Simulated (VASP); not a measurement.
# Te (P3_121) in VASP: single point with HSE06

Aim: the single point of Te with HSE06.

All numbers are computed with VASP 6.6.1; they aren't measurements. Logs are shortened: lines on timing, memory, paths and dates and some standing lists are left out, and cuts for length are marked.

**1. The cell of the first run**

The structure is trigonal, space group P3_121 (No. 152). The conventional cell has a = 4.317 Å, b = 4.317 Å, c = 5.969 Å, α = 90.00°, β = 90.00°, γ = 120.00°. Within 3.8 Å of Te (site symmetry 2) lie 6 Te at 2.91 to 3.35 Å.

**2. Single point, HSE06**

Input file POSCAR:

```
Te
1.0
    4.3165953887      0.0000000000      0.0000000000
   -2.1582976944      3.7382812644      0.0000000000
    0.0000000000      0.0000000000      5.9691302776
Te
3
Direct
    0.2847541135      0.0000000000      0.3333333333
    0.0000000000      0.2847541135      0.6666666667
    0.7152458865      0.7152458865      0.0000000000
```

Input file INCAR.step1:

```
SYSTEM = Te
PREC = Accurate
ENCUT = 400
EDIFF = 1E-5
ISMEAR = 0
SIGMA = 0.1
LREAL = .FALSE.
LASPH = .TRUE.
NELM = 120
ALGO = Normal
ISIF = 2
LWAVE = .TRUE.
LCHARG = .FALSE.
NBANDS = 16
GGA = PE
GGA_COMPAT = .FALSE.
```

Input file INCAR.step2:

```
SYSTEM = Te
PREC = Accurate
ENCUT = 400
EDIFF = 1E-6
ISMEAR = 0
SIGMA = 0.1
LREAL = .FALSE.
LASPH = .TRUE.
NELM = 120
ALGO = Normal
ISIF = 2
LWAVE = .FALSE.
LCHARG = .FALSE.
GGA = PE
LHFCALC = .TRUE.
HFSCREEN = 0.2079
PRECFOCK = Normal
NBANDS = 16
ISTART = 1
GGA_COMPAT = .FALSE.
```

Input file KPOINTS:

```
Automatic mesh
0
G
  6 6 4
  0 0 0
```

Potentials or basis: VASP PAW PBE potentials, release 64 (Te).

On the command line:

```console
$ cat potpaw_PBE.64/Te/POTCAR > POTCAR
$ cp INCAR.step1 INCAR
$ mpirun -np 1 vasp_std > vasp.out
$ cp INCAR.step2 INCAR
$ mpirun -np 1 vasp_std > vasp.out
```

OUTCAR:

```text
SYSTEM = Te
   PREC = Accurate
   ENCUT = 400
   EDIFF = 1E-6
   ISMEAR = 0
   LREAL = .FALSE.
   LASPH = .TRUE.
   NELM = 120
   ISIF = 2
   GGA = PE
   LHFCALC = .TRUE.
   HFSCREEN = 0.2079
   PRECFOCK = Normal
   ISTART = 1

 ion  position               nearest neighbor table
   1  0.285  0.000  0.333-   3 2.91   2 2.91   3 3.35   3 3.35   2 3.35   2 3.35
   2  0.000  0.285  0.667-   3 2.91   1 2.91   3 3.35   3 3.35   1 3.35   1 3.35
   3  0.715  0.715  0.000-   2 2.91   1 2.91   1 3.35   2 3.35   2 3.35   1 3.35

  LATTYP: Found a hexagonal cell.
 ALAT       =     4.3165953887
 C/A-ratio  =     1.3828329366

  Lattice vectors:

 A1 = (   4.3165953887,   0.0000000000,   0.0000000000)
 A2 = (  -2.1582976944,   3.7382812644,   0.0000000000)
 A3 = (   0.0000000000,   0.0000000000,   5.9691302776)

Analysis of symmetry for initial positions (statically):
=====================================================================
 Subroutine PRICEL returns:
 Original cell was already a primitive cell.

 Routine SETGRP: Setting up the symmetry group for a
 hexagonal supercell.

 Subroutine GETGRP returns: Found  6 space group operations
 (whereof  2 operations were pure point group operations)
 out of a pool of 24 trial point group operations.

The static configuration has the point symmetry C_2 .
 The point group associated with its full space group is D_3 .

Analysis of symmetry for dynamics (positions and initial velocities):
=====================================================================
 Subroutine PRICEL returns:
 Original cell was already a primitive cell.

 Routine SETGRP: Setting up the symmetry group for a
 hexagonal supercell.

 Subroutine GETGRP returns: Found  6 space group operations
 (whereof  2 operations were pure point group operations)
 out of a pool of 24 trial point group operations.

The dynamic configuration has the point symmetry C_2 .
 The point group associated with its full space group is D_3 .

 Subroutine INISYM returns: Found  6 space group operations
 (whereof  2 operations are pure point group operations),
 and found     1 'primitive' translations

----------------------------------------------------------------------------------------

                                     Primitive cell

  volume of cell :      96.3218

  direct lattice vectors                    reciprocal lattice vectors
     4.316595389  0.000000000  0.000000000     0.231664057  0.133751306  0.000000000
    -2.158297694  3.738281264  0.000000000     0.000000000  0.267502611  0.000000000
     0.000000000  0.000000000  5.969130278     0.000000000  0.000000000  0.167528594

  length of vectors
     4.316595389  4.316595389  5.969130278     0.267502611  0.267502611  0.167528594

  position of ions in fractional coordinates (direct lattice)
     0.284754114  0.000000000  0.333333333
     0.000000000  0.284754113  0.666666667
     0.715245886  0.715245886  0.000000000

  ion indices of the primitive-cell ions
   primitive index   ion index
                 1           1
                 2           2
                 3           3

----------------------------------------------------------------------------------------

 KPOINTS: Automatic mesh

Automatic generation of k-mesh.
 Grid dimensions read from file:
 generate k-points for:    6    6    4

 Generating k-lattice:

  Cartesian coordinates                     Fractional coordinates (reciprocal lattice)
     0.038610676  0.022291884  0.000000000     0.166666667 -0.000000000  0.000000000
     0.000000000  0.044583769  0.000000000     0.000000000  0.166666667  0.000000000
     0.000000000  0.000000000  0.041882148     0.000000000  0.000000000  0.250000000

  Length of vectors
     0.044583769  0.044583769  0.041882148

  Shift w.r.t. Gamma in fractional coordinates (k-lattice)
     0.000000000  0.000000000  0.000000000

 Subroutine IBZKPT returns following result:
 ===========================================

 Found     24 irreducible k-points:

 Following reciprocal coordinates:
            Coordinates               Weight
  0.000000  0.000000  0.000000      1.000000
  0.166667  0.000000  0.000000      6.000000
  0.333333  0.000000  0.000000      6.000000
  0.500000  0.000000  0.000000      3.000000
  0.166667  0.166667  0.000000      6.000000
  0.333333  0.166667  0.000000     12.000000
[... 16 lines left out ...]
  0.333333  0.166667  0.500000     12.000000
  0.333333  0.333333  0.500000      2.000000
   k-points           NKPTS =     24   k-points in BZ     NKDIM =    144   number of bands    NBANDS=     16
   number of dos      NEDOS =    301   number of ions     NIONS =      3
   total plane-waves  NPLWV =  31360
   dimension x,y,z NGX =    28 NGY =   28 NGZ =   40
   dimension x,y,z NGXF=    56 NGYF=   56 NGZF=   80
   ions per type =               3
   NGX,Y,Z   is equivalent  to a cutoff of  10.78, 10.78, 11.14 a.u.
   NGXF,Y,Z  is equivalent  to a cutoff of  21.57, 21.57, 22.28 a.u.
 SYSTEM =  Te
   PREC   = accura    normal or accurate (medium, high low for compatibility)
   ISTART =      1    job   : 0-new  1-cont  2-samecut
   ICHARG =      0    charge: 1-file 2-atom 10-const
   ISPIN  =      1    spin polarized calculation?
   LNONCOLLINEAR =      F non collinear calculations
   LSORBIT =      F    spin-orbit coupling
   LASPH  =      T    aspherical Exc in radial PAW
   ENCUT  =  400.0 eV  29.40 Ry    5.42 a.u.   7.04  7.04  9.73*2*pi/ulx,y,z
   NELM   =    120;   NELMIN=  2; NELMDL=  0     # of ELM steps
   EDIFF  = 0.1E-05   stopping-criterion for ELM
   LREAL  =      F    real-space projection
   EDIFFG = 0.1E-04   stopping-criterion for IOM
   NSW    =      0    number of steps for IOM
   IBRION =     -1    ionic relax: 0-MD 1-quasi-New 2-CG
   NFREE  =      0    steps in history (QN), initial steepest desc. (CG)
   ISIF   =      2    stress and relaxation
   ISYM   =      3    0-nonsym 1-usesym 2-fastsym
   POTIM  = 0.5000    time-step for ionic-motion
   TEBEG  =    0.0;   TEEND  =   0.0 temperature during run
   PSTRESS=    0.0 pullay stress
   NELECT =      18.0000    total number of electrons
   NUPDOWN=      -1.0000    fix difference up-down
   EMIN   =  10.00;   EMAX   =-10.00  energy-range for DOS
   EFERMI =   0.00;   METHOD = LEGACY
   ISMEAR =     0;   SIGMA  =   0.10  broadening in eV -4-tet -1-fermi 0-gaus
   EFERMI_NEDOS =   21; number of points for ismear=-14 and -15
   IALGO  =     38    algorithm
   IMIX   =      1    mixing-type and parameters
     AMIX     =   0.40;   BMIX     =  1.00
     AMIX_MAG =   1.60;   BMIX_MAG =  1.00
  volume/ion in A,a.u.               =      32.11       216.67
  Fermi-wavevector in a.u.,A,eV,Ry     =   0.935961  1.768709 11.919005  0.876022
  Thomas-Fermi vector in A             =   2.062921
   LORBIT       =      0    0 simple, 1 ext, 2 COOP (PROOUT), +10 PAW based schemes
   GGA     = PE    functional components
   LHFCALC =     T    Hartree Fock is set to
   PRECFOCK=normal    Normal, Fast or Accurate (Low or Medium for compatibility)
   ENCUT4O =  -1.0   cutoff for four orbital integrals eV
   NKREDX  =     1    reduce k-point grid by
   NKREDY  =     1    reduce k-point grid by
   NKREDZ  =     1    reduce k-point grid by
   AEXX    =    0.2500 exact exchange contribution
   HFSCREEN=    0.2079 screening length (either q_TF or 0.3 A-1)
   HFSCREENC=   0.2079 screening length for correlation (either q_TF or 0.3 A-1)
   ENCUTFOCK=  -1.0 apply spherical cutoff to Coloumb kernel
   IVDW    =     0    specifies the selected vdW correction
   LEPSILON=     F    determine dielectric tensor
   LRPA    =     F    only Hartree local field effects (RPA)
 non-spin polarized calculation
 Gauss-broadening in eV      SIGMA  =   0.10
  energy-cutoff  :      400.00
  volume of cell :       96.32
 maximum number of plane-waves:      1773
  NGX = 24; NGY = 24; NGZ = 30

 number of electron      18.0000004 magnetization

 Free energy of the ion-electron system (eV)
  ---------------------------------------------------
  ext. energy  EPLUGINS =         0.00000000
  ---------------------------------------------------
  free energy    TOTEN  =       -11.77170185 eV

  energy without entropy =      -11.77159813  energy(sigma->0) =      -11.77164999

 E-fermi :   6.5364     XC(G=0):  -7.8079

 val. band max:        6.3528886360   @ k =   0.3333   0.3333   0.5000
 cond. band min:       6.7024600167   @ k =   0.3333   0.3333   0.5000
 fundamental gap:      0.3495713806
 Fermi energy:         6.5364352540

 k-point     1 :       0.0000    0.0000    0.0000
  band No.  band energies     occupation
      1      -8.9043      2.00000
      2      -5.1646      2.00000
      3      -5.1646      2.00000
      4       3.1255      2.00000
      5       3.5648      2.00000
      6       3.5648      2.00000
[... 8 lines left out ...]
     15      13.1460      0.00000
     16      13.1460      0.00000

 k-point     2 :       0.1667    0.0000    0.0000
  band No.  band energies     occupation
      1      -8.6602      2.00000
      2      -5.2005      2.00000
      3      -5.0775      2.00000
      4       1.6137      2.00000
      5       2.4811      2.00000
      6       2.8362      2.00000
[... 8 lines left out ...]
     15      13.1327      0.00000
     16      13.6739      0.00000

 k-point     3 :       0.3333    0.0000    0.0000
  band No.  band energies     occupation
      1      -7.9883      2.00000
      2      -5.5856      2.00000
      3      -4.8698      2.00000
      4       0.6498      2.00000
      5       1.4277      2.00000
      6       2.1257      2.00000
[... 8 lines left out ...]
     15      14.2849      0.00000
     16      15.1506      0.00000
[... 362 lines left out ...]
 k-point    23 :       0.3333    0.1667    0.5000
  band No.  band energies     occupation
      1      -6.9226      2.00000
      2      -6.6051      2.00000
      3      -4.8494      2.00000
      4      -0.0013      2.00000
      5       1.1479      2.00000
      6       1.3726      2.00000
[... 8 lines left out ...]
     15      13.8853      0.00000
     16      14.6555      0.00000

 k-point    24 :       0.3333    0.3333    0.5000
  band No.  band energies     occupation
      1      -6.5303      2.00000
      2      -6.5303      2.00000
      3      -5.1600      2.00000
      4       0.3190      2.00000
      5       0.3450      2.00000
      6       0.3450      2.00000
[... 8 lines left out ...]
     15      13.4420      0.00000
     16      14.3544      0.00000

------------------------ aborting loop because EDIFF is reached ----------------------------------------

  FORCE on cell =-STRESS in cart. coord.  units (eV):
  Direction    XX          YY          ZZ          XY          YZ          ZX
  --------------------------------------------------------------------------------------
  -------------------------------------------------------------------------------------
  Total        0.2393379      0.2393379     -0.5241534     -0.0000000      0.0000000      0.0000000
  in kB        3.9810506      3.9810506     -8.7185576     -0.0000000      0.0000000      0.0000000
  external PRESSURE =      -0.2521521 kB  Pullay stress =       0.0000000 kB

 VOLUME and BASIS-vectors are now :
 -----------------------------------------------------------------------------
  energy-cutoff  :      400.00
  volume of cell :       96.32
      direct lattice vectors                 reciprocal lattice vectors
     4.316595389  0.000000000  0.000000000     0.231664057  0.133751306  0.000000000
    -2.158297694  3.738281264  0.000000000     0.000000000  0.267502611  0.000000000
     0.000000000  0.000000000  5.969130278     0.000000000  0.000000000  0.167528594

 POSITION                                       TOTAL-FORCE (eV/Angst)
 -----------------------------------------------------------------------------------
      1.22917      0.00000      1.98971        -0.454029     -0.000000     -0.000000
     -0.61458      1.06449      3.97942         0.227015     -0.393201     -0.000000
      1.54371      2.67379      0.00000         0.227015      0.393201      0.000000
 -----------------------------------------------------------------------------------
    total drift:                               -0.000002     -0.000003      0.000001

  FREE ENERGIE OF THE ION-ELECTRON SYSTEM (eV)
  ---------------------------------------------------
  free  energy   TOTEN  =       -11.7717018532 eV

  energy  without entropy=      -11.7715981279  energy(sigma->0) =      -11.77164999
```

Wall time 68 min (1 thread of Intel Xeon 8259CL, shared host); peak memory 0.31 GiB.

What came out:

* Free energy: -11.7717 eV
* Pressure: 0.0 GPa
* Largest force: 0.454 eV/Å
* Band gap on the k mesh: 0.35 eV

Forces in eV/Å, atoms in the order of the input:
```
Te  -0.454  0.000  0.000
Te   0.227 -0.393  0.000
Te   0.227  0.393  0.000
```

Caveat: the PAW data sets were made with another functional, which shifts forces and pressure a little; spin-orbit coupling is left out, which moves the levels of the heavy elements.
